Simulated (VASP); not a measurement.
# Mn2ZnAs2 (P1) in VASP: single point with PBE

Aim: the single point of Mn2ZnAs2 with PBE.

Everything below comes from runs of VASP 6.6.1. Logs are shortened: lines on timing, memory, paths and dates and some standing lists are left out, and cuts for length are marked.

## 1. The cell of the first run

The typed cell holds 5 atoms: a = 4.099 Å, b = 4.099 Å, c = 6.572 Å, α = 90.00°, β = 90.00°, γ = 120.00°.

## 2. Single point, PBE, collinear spin, ferromagnetic start

INCAR

```
ALGO = Normal
EDIFF = 1E-7
ENCUT = 520
GGA = PE
ISIF = 2
ISMEAR = 1
ISPIN = 2
LASPH = T
LCHARG = T
LELF = T
LMAXMIX = 4
LORBIT = 11
LREAL = F
LVHAR = T
LWAVE = F
MAGMOM = 0 0 0 4 4
NBANDS = 36
NELM = 150
PREC = Accurate
SIGMA = 0.1
```

KPOINTS

```
k-points
0
Gamma
  6 6 3
```

POSCAR

```
Mn2ZnAs2
1.0
    4.0990000000      0.0000000000      0.0000000000
   -2.0495000000      3.5498381301      0.0000000000
    0.0000000000      0.0000000000      6.5720000000
As Zn Mn
2 1 2
Direct
    0.6729000000      0.3527180000      0.2293650000
    0.3330530000      0.6811760000      0.7665980000
    0.0007630000      0.0083550000      0.0044970000
    0.6573230000      0.3162200000      0.6305450000
    0.3314960000      0.6664860000      0.3724570000
```

Potentials or basis: VASP PAW PBE potentials, release 64 (As, Zn, Mn_pv).

Launch:

```sh
$ cat potpaw_PBE.64/As/POTCAR potpaw_PBE.64/Zn/POTCAR potpaw_PBE.64/Mn_pv/POTCAR > POTCAR
$ mpirun -np 1 vasp_std > vasp.out
```

OUTCAR:

```text
EDIFF = 1E-7
   ENCUT = 520
   GGA = PE
   ISIF = 2
   ISMEAR = 1
   ISPIN = 2
   LASPH = T
   LORBIT = 11
   LREAL = F
   NELM = 150
   PREC = Accurate

 ion  position               nearest neighbor table
   1  0.673  0.353  0.229-   5 2.51   5 2.52   5 2.61   4 2.64   3 2.76   3 2.81   3 2.81
   2  0.333  0.681  0.767-   4 2.43   4 2.56   5 2.59   4 2.61   3 2.82   3 2.84   3 2.85
   3  0.001  0.008  0.004-   1 2.76   1 2.81   1 2.81   2 2.82   2 2.84   2 2.85
   4  0.657  0.316  0.631-   2 2.43   2 2.56   2 2.61   1 2.64   5 2.86   5 2.93   5 2.94
   5  0.331  0.666  0.372-   1 2.51   1 2.52   2 2.59   1 2.61   4 2.86   4 2.93   4 2.94

  LATTYP: Found a hexagonal cell.
 ALAT       =     4.0990000000
 C/A-ratio  =     1.6033178824

  Lattice vectors:

 A1 = (   4.0990000000,   0.0000000000,   0.0000000000)
 A2 = (  -2.0495000000,   3.5498381301,   0.0000000000)
 A3 = (   0.0000000000,   0.0000000000,   6.5720000000)

Analysis of symmetry for initial positions (statically):
=====================================================================
 Subroutine PRICEL returns:
 Original cell was already a primitive cell.

 Routine SETGRP: Setting up the symmetry group for a
 hexagonal supercell.

 Subroutine GETGRP returns: Found  1 space group operations
 (whereof  1 operations were pure point group operations)
 out of a pool of 24 trial point group operations.

The static configuration has the point symmetry C_1 .

Analysis of symmetry for dynamics (positions and initial velocities):
=====================================================================
 Subroutine PRICEL returns:
 Original cell was already a primitive cell.

 Routine SETGRP: Setting up the symmetry group for a
 hexagonal supercell.

 Subroutine GETGRP returns: Found  1 space group operations
 (whereof  1 operations were pure point group operations)
 out of a pool of 24 trial point group operations.

The dynamic configuration has the point symmetry C_1 .

Analysis of structural, dynamic, and magnetic symmetry:
=====================================================================
 Subroutine PRICEL returns:
 Original cell was already a primitive cell.

 Routine SETGRP: Setting up the symmetry group for a
 hexagonal supercell.

 Subroutine GETGRP returns: Found  1 space group operations
 (whereof  1 operations were pure point group operations)
 out of a pool of 24 trial point group operations.
[... 134 lines left out ...]
   AEXX    =    0.0000 exact exchange contribution
   IVDW    =     0    specifies the selected vdW correction
   LEPSILON=     F    determine dielectric tensor
   LRPA    =     F    only Hartree local field effects (RPA)
 spin polarized calculation
 Methfessel and Paxton  Order N= 1 SIGMA  =   0.10
  energy-cutoff  :      520.00
  volume of cell :       95.63
 maximum number of plane-waves:      2595
   NGX = 15   NGY = 15   NGZ = 25

 number of electron      48.0000001 magnetization       6.9324455

 Free energy of the ion-electron system (eV)
  ---------------------------------------------------
  ext. energy  EPLUGINS =         0.00000000
  ---------------------------------------------------
  free energy    TOTEN  =       -27.74089174 eV

  energy without entropy =      -27.74025483  energy(sigma->0) =      -27.74067944

 E-fermi :   4.8974     XC(G=0): -10.4829

 val. band max:        4.8874853658   @ k =   0.5000  -0.1667  -0.3333
 cond. band min:       4.8996631195   @ k =  -0.1667  -0.0000   0.3333
 fundamental gap:      0.0121777537
 Fermi energy:         4.8973807077

 spin component 1

 k-point     1 :       0.0000    0.0000    0.0000
  band No.  band energies     occupation
      1     -44.9467      1.00000
      2     -44.9215      1.00000
      3     -44.8520      1.00000
      4     -44.8013      1.00000
      5     -44.7228      1.00000
      6     -44.6849      1.00000
[... 925 lines left out ...]
     35      10.7414      0.00000
     36      11.8967      0.00000

 [... further k-points ...]

 spin component 2

 k-point     1 :       0.0000    0.0000    0.0000
  band No.  band energies     occupation
      1     -41.3387      1.00000
      2     -41.3127      1.00000
      3     -41.2773      1.00000
      4     -41.2636      1.00000
      5     -41.2262      1.00000
      6     -41.2104      1.00000
[... 925 lines left out ...]
     35      11.4319      0.00000
     36      12.3884      0.00000

 [... further k-points ...]

------------------------ aborting loop because EDIFF is reached ----------------------------------------

  FORCE on cell =-STRESS in cart. coord.  units (eV):
  Direction    XX          YY          ZZ          XY          YZ          ZX
  --------------------------------------------------------------------------------------
  -------------------------------------------------------------------------------------
  Total       -2.3043187     -1.7357990     -3.7711065      0.0768212     -0.0586992      0.0597140
  in kB      -38.6072706    -29.0821160    -63.1822895      1.2870859     -0.9834645      1.0004675
  external PRESSURE =     -43.6238920 kB  Pullay stress =       0.0000000 kB

 VOLUME and BASIS-vectors are now :
 -----------------------------------------------------------------------------
  energy-cutoff  :      520.00
  volume of cell :       95.63
      direct lattice vectors                 reciprocal lattice vectors
     4.099000000  0.000000000  0.000000000     0.243961942  0.140851493  0.000000000
    -2.049500000  3.549838130  0.000000000     0.000000000  0.281702986  0.000000000
     0.000000000  0.000000000  6.572000000     0.000000000  0.000000000  0.152160682

 POSITION                                       TOTAL-FORCE (eV/Angst)
 -----------------------------------------------------------------------------------
      2.03532      1.25209      1.50739         0.043530     -0.326368      0.718163
     -0.03089      2.41806      5.03808         0.068830     -0.487961     -0.547048
     -0.01400      0.02966      0.02955        -0.008565      0.043275     -0.031212
      2.04627      1.12253      4.14394        -0.039903      0.436281     -0.427379
     -0.00716      2.36592      2.44779        -0.063891      0.334773      0.287476
 -----------------------------------------------------------------------------------
    total drift:                                0.000615     -0.000060      0.000571

  FREE ENERGIE OF THE ION-ELECTRON SYSTEM (eV)
  ---------------------------------------------------
  free  energy   TOTEN  =       -27.7408917409 eV

  energy  without entropy=      -27.7402548313  energy(sigma->0) =      -27.74067944

 total charge

# of ion       s       p       d       tot
------------------------------------------
    1        1.233   1.497   0.042   2.772
    2        1.234   1.501   0.044   2.779
    3        0.548   0.286   9.761  10.595
    4        0.281   6.197   5.041  11.519
    5        0.278   6.196   5.037  11.512
--------------------------------------------------
tot          3.574  15.677  19.925  39.176

 magnetization (x)

# of ion       s       p       d       tot
------------------------------------------
    1        0.011  -0.118   0.010  -0.097
    2        0.010  -0.123   0.010  -0.103
    3        0.040  -0.000   0.000   0.040
    4        0.037   0.024   3.300   3.361
    5        0.037   0.024   3.319   3.379
--------------------------------------------------
tot          0.135  -0.193   6.639   6.581
```

Wall time 8.7 min (1 thread of Intel Xeon 8481C, shared host); peak memory 0.43 GiB.

Results:

```
Free energy                                           : -27.7409 eV
Pressure                                              : -4.4 GPa
Largest force                                         : 0.790 eV/Å
Net moment                                            : 6.93 μB per cell
Site moments                                          : As -0.10; Zn +0.04; Mn +3.36, +3.38 μB
Valence electrons inside the program's atomic spheres : As 2.77, 2.78; Zn 10.60; Mn 11.52, 11.51
```

Forces in eV/Å, atoms in the order of the input:
```
As   0.044 -0.326  0.718
As   0.069 -0.488 -0.547
Zn  -0.009  0.043 -0.031
Mn  -0.040  0.436 -0.427
Mn  -0.064  0.335  0.287
```

Levels at points of the mesh, in eV from the Fermi level:
Spin up:
```tsv
k point	band 25	band 26	band 27	band 28	band 29	band 30	band 31	band 32
(0.00, 0.00, 0.00)	0.37	0.72	0.78	1.07	1.09	1.10	2.44	4.52
(0.50, 0.00, 0.00)	-1.69	-1.56	-1.10	-0.99	0.68	1.02	2.78	4.33
(0.00, 0.50, 0.00)	-1.73	-1.63	-1.06	-0.88	0.68	0.98	2.79	4.42
(0.50, 0.50, 0.00)	-1.68	-1.54	-1.10	-0.98	0.67	1.06	2.77	4.35
```
Spin down:
```
           k point  band 18  band 19  band 20  band 21  band 22  band 23
(0.00, 0.00, 0.00)    -1.99    -1.96    -0.08     0.08     0.58     1.08
(0.50, 0.00, 0.00)    -2.63    -1.94    -0.35    -0.19     0.34     0.97
(0.00, 0.50, 0.00)    -2.64    -1.88    -0.36    -0.10     0.31     0.93
(0.50, 0.50, 0.00)    -2.61    -1.96    -0.37    -0.20     0.35     0.98
```

Caveat: the cell stands under tension; the run started ferromagnetic, and an antiferromagnetic order may lie lower in energy.
